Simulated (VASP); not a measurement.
# TiO2 (C2/c) in VASP: single point with r2SCAN

Aim: the single point of TiO2 with r2SCAN.

All numbers are computed with VASP 6.6.1; they aren't measurements. Logs are shortened: lines on timing, memory, paths and dates and some standing lists are left out, and cuts for length are marked.

### 1 The cell of the first run

The typed cell holds 12 atoms: a = 3.799 Å, b = 3.799 Å, c = 11.091 Å, α = 110.03°, β = 110.03°, γ = 90.00°.

### 2 Single point, r2SCAN

Contents of POSCAR:

```
TiO2
1.0
    0.0000000000     -3.7985033733      0.0000000000
    3.7985033733      0.0000000000      0.0000000000
   -3.7985033700      3.7985033700      9.7031425200
Ti O
4 8
Direct
    0.7498139590      0.2501860410      0.2500000000
    0.7498139590      0.2501860410      0.7500000000
    0.0001860410      0.9998139590      0.0000000000
    0.0001860410      0.9998139590      0.5000000000
    0.9568799342      0.4571005492      0.4569997976
    0.2071005492      0.2068799342      0.2069997976
    0.5428994508      0.0431200658      0.0430002024
    0.7931200658      0.7928994508      0.2930002024
    0.9568799342      0.4571005492      0.9569997976
    0.2071005492      0.2068799342      0.7069997976
    0.5428994508      0.0431200658      0.5430002024
    0.7931200658      0.7928994508      0.7930002024
```

Contents of INCAR.step1:

```
SYSTEM = TiO2
PREC     = Accurate       ! precision mode
ENCUT    = 660            ! plane-wave cutoff, eV
ISMEAR   = -1             ! smearing method
SIGMA    = 0.01           ! smearing width, eV
LREAL    = .FALSE.        ! projectors in reciprocal space
LASPH    = .TRUE.         ! aspherical terms in the spheres
NELM     = 120            ! most SCF steps
NBANDS   = 60             ! bands
GGA      = PE             ! functional
ALGO     = Normal         ! electronic algorithm
EDIFF    = 1E-5           ! SCF threshold, eV
LWAVE    = .TRUE.         ! write WAVECAR
LCHARG   = .FALSE.        ! write CHGCAR
GGA_COMPAT= .FALSE.
```

Contents of INCAR.step2:

```
SYSTEM = TiO2
PREC     = Accurate       ! precision mode
ENCUT    = 660            ! plane-wave cutoff, eV
EDIFF    = 1E-6           ! SCF threshold, eV
ISMEAR   = -1             ! smearing method
SIGMA    = 0.01           ! smearing width, eV
LREAL    = .FALSE.        ! projectors in reciprocal space
LASPH    = .TRUE.         ! aspherical terms in the spheres
NELM     = 120            ! most SCF steps
ALGO     = Normal         ! electronic algorithm
ISIF     = 2              ! what is computed and relaxed
LWAVE    = .FALSE.        ! write WAVECAR
LCHARG   = .FALSE.        ! write CHGCAR
METAGGA  = R2SCAN         ! meta-GGA
LMIXTAU  = .TRUE.       
NBANDS   = 60             ! bands
ISTART   = 1            
GGA_COMPAT= .FALSE.
```

Contents of KPOINTS:

```
regular mesh
0
G
  3 3 1
  0 0 0
```

Potentials or basis: VASP PAW PBE potentials, release 64 (Ti_sv, O).

Launch:

```bash
$ cat potpaw_PBE.64/Ti_sv/POTCAR potpaw_PBE.64/O/POTCAR > POTCAR
$ cp INCAR.step1 INCAR
$ mpirun -np 1 vasp_std > vasp.out
$ cp INCAR.step2 INCAR
$ mpirun -np 1 vasp_std > vasp.out
```

OUTCAR:

```text
SYSTEM = TiO2
   PREC = Accurate
   ENCUT = 660
   EDIFF = 1E-6
   ISMEAR = -1
   LREAL = .FALSE.
   LASPH = .TRUE.
   NELM = 120
   ISIF = 2
   METAGGA = R2SCAN
   ISTART = 1

 ion  position               nearest neighbor table
   1  0.750  0.250  0.250-   8 1.94   6 1.94   8 1.95   6 1.95   5 2.01   7 2.01
   2  0.750  0.250  0.750-  12 1.94  10 1.94  12 1.95  10 1.95   9 2.01  11 2.01
   3  0.000  1.000  0.000-   7 1.94   9 1.94   9 1.95   7 1.95  12 2.01   6 2.01
   4  0.000  1.000  0.500-  11 1.94   5 1.94  11 1.95   5 1.95   8 2.01  10 2.01
   5  0.957  0.457  0.457-   4 1.94   4 1.95   1 2.01
   6  0.207  0.207  0.207-   1 1.94   1 1.95   3 2.01
   7  0.543  0.043  0.043-   3 1.94   3 1.95   1 2.01
   8  0.793  0.793  0.293-   1 1.94   1 1.95   4 2.01
   9  0.957  0.457  0.957-   3 1.94   3 1.95   2 2.01
  10  0.207  0.207  0.707-   2 1.94   2 1.95   4 2.01
  11  0.543  0.043  0.543-   4 1.94   4 1.95   2 2.01
  12  0.793  0.793  0.793-   2 1.94   2 1.95   3 2.01

  LATTYP: Found a simple tetragonal cell.
 ALAT       =     3.7985033733
 C/A-ratio  =     2.5544646316

  Lattice vectors:

 A1 = (   0.0000000000,  -3.7985033733,   0.0000000000)
 A2 = (   3.7985033733,   0.0000000000,   0.0000000000)
 A3 = (   0.0000000033,  -0.0000000033,   9.7031425200)

Analysis of symmetry for initial positions (statically):
=====================================================================
 Subroutine PRICEL returns following result:

  LATTYP: Found a body centered tetragonal cell.
 ALAT       =     3.7985033733
 C/A-ratio  =     2.5544646316

  Lattice vectors:

 A1 = (  -1.8992516883,  -1.8992516850,  -4.8515712600)
 A2 = (   1.8992516850,   1.8992516883,  -4.8515712600)
 A3 = (   1.8992516883,  -1.8992516883,   4.8515712600)

   2 primitive cells build up your supercell.

 Routine SETGRP: Setting up the symmetry group for a
 simple tetragonal supercell.

 Subroutine GETGRP returns: Found  4 space group operations
 (whereof  2 operations were pure point group operations)
 out of a pool of 16 trial point group operations.

The static configuration has the point symmetry C_2 .
 The point group associated with its full space group is C_2h.

Analysis of symmetry for dynamics (positions and initial velocities):
=====================================================================
[... 138 lines left out ...]
   ISYM   =      2    0-nonsym 1-usesym 2-fastsym
   POTIM  = 0.5000    time-step for ionic-motion
   TEBEG  =    0.0;   TEEND  =   0.0 temperature during run
   PSTRESS=    0.0 pullay stress
   NELECT =      96.0000    total number of electrons
   NUPDOWN=      -1.0000    fix difference up-down
   EMIN   =  10.00;   EMAX   =-10.00  energy-range for DOS
   EFERMI =   0.00;   METHOD = LEGACY
   ISMEAR =    -1;   SIGMA  =   0.01  broadening in eV -4-tet -1-fermi 0-gaus
   EFERMI_NEDOS =   21; number of points for ismear=-14 and -15
   IALGO  =     38    algorithm
   IMIX   =      4    mixing-type and parameters
     AMIX     =   0.40;   BMIX     =  1.00
     AMIX_MAG =   1.60;   BMIX_MAG =  1.00
  volume/ion in A,a.u.               =      11.67        78.73
  Fermi-wavevector in a.u.,A,eV,Ry     =   1.443620  2.728045 28.355051  2.084037
  Thomas-Fermi vector in A             =   2.562007
   LORBIT       =      0    0 simple, 1 ext, 2 COOP (PROOUT), +10 PAW based schemes
   METAGGA = R2SCAN    functional components
   LHFCALC =     F    Hartree Fock is set to
   AEXX    =    0.0000 exact exchange contribution
   IVDW    =     0    specifies the selected vdW correction
   LEPSILON=     F    determine dielectric tensor
   LRPA    =     F    only Hartree local field effects (RPA)
 non-spin polarized calculation
  energy-cutoff  :      660.00
  volume of cell :      140.00
 maximum number of plane-waves:      5410
   NGX = 15   NGY = 15   NGZ = 47

 number of electron      95.9999992 magnetization

 Free energy of the ion-electron system (eV)
  ---------------------------------------------------
  ext. energy  EPLUGINS =         0.00000000
  ---------------------------------------------------
  free energy    TOTEN  =      -139.75349388 eV

  energy without entropy =     -139.75349388  energy(sigma->0) =     -139.75349388

 E-fermi :   3.0337     XC(G=0): -11.3151

 val. band max:        2.7152529470   @ k =  -0.3333   0.3333   0.0000
 cond. band min:       5.3239510414   @ k =   0.0000   0.0000   0.0000
 fundamental gap:      2.6086980944
 Fermi energy:         3.0337334583

 k-point     1 :       0.0000    0.0000    0.0000
  band No.  band energies     occupation
      1     -55.8676      2.00000
      2     -55.8419      2.00000
      3     -55.8419      2.00000
      4     -55.8160      2.00000
      5     -31.2446      2.00000
      6     -31.0688      2.00000
[... 241 lines left out ...]
     59       7.5501      0.00000
     60       7.7236      0.00000

------------------------ aborting loop because EDIFF is reached ----------------------------------------

  FORCE on cell =-STRESS in cart. coord.  units (eV):
  Direction    XX          YY          ZZ          XY          YZ          ZX
  --------------------------------------------------------------------------------------
  -------------------------------------------------------------------------------------
  Total       -3.6489562     -3.6489562     -3.6792369     -0.0172940      0.0533065     -0.0532997
  in kB      -41.7582021    -41.7582021    -42.1047302     -0.1979105      0.6100325     -0.6099552
  external PRESSURE =     -41.8737115 kB  Pullay stress =       0.0000000 kB

 VOLUME and BASIS-vectors are now :
 -----------------------------------------------------------------------------
  energy-cutoff  :      660.00
  volume of cell :      140.00
      direct lattice vectors                 reciprocal lattice vectors
     0.000000000 -3.798503373  0.000000000     0.000000000 -0.263261580  0.103059395
     3.798503373  0.000000000  0.000000000     0.263261580  0.000000000  0.103059395
    -3.798503370  3.798503370  9.703142520     0.000000000  0.000000000  0.103059395

 POSITION                                       TOTAL-FORCE (eV/Angst)
 -----------------------------------------------------------------------------------
      0.00071     -1.89855      2.42579         0.007956      0.007956      0.000000
     -1.89855      0.00071      7.27736         0.007956      0.007956      0.000000
      3.79780     -0.00071      0.00000        -0.007956     -0.007956      0.000000
      1.89855      1.89855      4.85157        -0.007956     -0.007956      0.000000
      0.00038     -1.89880      4.43433         0.003636      0.002213     -0.073354
     -0.00046     -0.00038      2.00855        -0.002213     -0.003636     -0.073354
      0.00046     -1.89887      0.41724         0.002213      0.003636      0.073354
      1.89887     -1.89971      2.84302        -0.003636     -0.002213      0.073354
     -1.89887      0.00046      9.28591         0.003636      0.002213     -0.073354
     -1.89971      1.89887      6.86012        -0.002213     -0.003636     -0.073354
     -1.89880      0.00038      5.26881         0.002213      0.003636      0.073354
     -0.00038     -0.00046      7.69459        -0.003636     -0.002213      0.073354
 -----------------------------------------------------------------------------------
    total drift:                                0.000000     -0.000000     -0.000000

  FREE ENERGIE OF THE ION-ELECTRON SYSTEM (eV)
  ---------------------------------------------------
  free  energy   TOTEN  =      -139.7534938784 eV

  energy  without entropy=     -139.7534938784  energy(sigma->0) =     -139.75349388
```

OSZICAR.step1:

```text
N       E                     dE             d eps       ncg     rms          rms(c)
DAV:   1     0.166575409939E+04    0.16658E+04   -0.54013E+04   480   0.219E+03
DAV:   2     0.223667876213E+03   -0.14421E+04   -0.13688E+04   484   0.642E+02
DAV:   3    -0.114442627247E+03   -0.33811E+03   -0.32333E+03   616   0.261E+02
DAV:   4    -0.140864402930E+03   -0.26422E+02   -0.26330E+02   688   0.810E+01
DAV:   5    -0.142637520797E+03   -0.17731E+01   -0.17723E+01   760   0.164E+01    0.444E+01
DAV:   6    -0.108897068044E+03    0.33740E+02   -0.21317E+02   704   0.967E+01    0.172E+01
DAV:   7    -0.108227143216E+03    0.66992E+00   -0.33520E+01   664   0.332E+01    0.112E+01
DAV:   8    -0.108555137989E+03   -0.32799E+00   -0.10722E+01   628   0.225E+01    0.801E+00
DAV:   9    -0.107771046756E+03    0.78409E+00   -0.47189E+00   616   0.143E+01    0.146E+00
DAV:  10    -0.107796712924E+03   -0.25666E-01   -0.31704E-01   584   0.308E+00    0.823E-01
DAV:  11    -0.107783988773E+03    0.12724E-01   -0.56363E-02   596   0.132E+00    0.140E-01
DAV:  12    -0.107784489099E+03   -0.50033E-03   -0.27684E-03   608   0.319E-01    0.125E-01
DAV:  13    -0.107784376039E+03    0.11306E-03   -0.98372E-04   628   0.139E-01    0.765E-02
DAV:  14    -0.107784312108E+03    0.63931E-04   -0.28395E-04   652   0.113E-01    0.125E-02
DAV:  15    -0.107784318852E+03   -0.67444E-05   -0.25097E-05   392   0.296E-02
   1 F= -.10778432E+03 E0= -.10778432E+03  d E =-.796163E-14
```

Wall time 10 min (1 thread of Intel Xeon 8259CL, shared host); peak memory 0.35 GiB.

What came out:

```
Free energy            : -139.7535 eV
Pressure               : -4.2 GPa
Largest force          : 0.073 eV/Å
Band gap on the k mesh : 2.61 eV
```

Forces on the atoms (eV/Å):
```
Ti   0.008  0.008  0.000
Ti   0.008  0.008  0.000
Ti  -0.008 -0.008  0.000
Ti  -0.008 -0.008  0.000
O    0.004  0.002 -0.073
O   -0.002 -0.004 -0.073
O    0.002  0.004  0.073
O   -0.004 -0.002  0.073
O    0.004  0.002 -0.073
O   -0.002 -0.004 -0.073
O    0.002  0.004  0.073
O   -0.004 -0.002  0.073
```

Levels at points of the mesh, in eV from the valence-band top:
| k point | band 44 | band 45 | band 46 | band 47 | band 48 | band 49 | band 50 | band 51 | band 52 | band 53 |
| --- | --- | --- | --- | --- | --- | --- | --- | --- | --- | --- |
| (0.00, 0.00, 0.00) | -0.75 | -0.36 | -0.36 | -0.04 | -0.04 | 2.61 | 2.93 | 2.93 | 3.28 | 4.20 |

Caveat: the k points lie up to 0.65 Å⁻¹ apart; the PAW data sets were made with another functional, which shifts forces and pressure a little. A k mesh can miss the band edges.
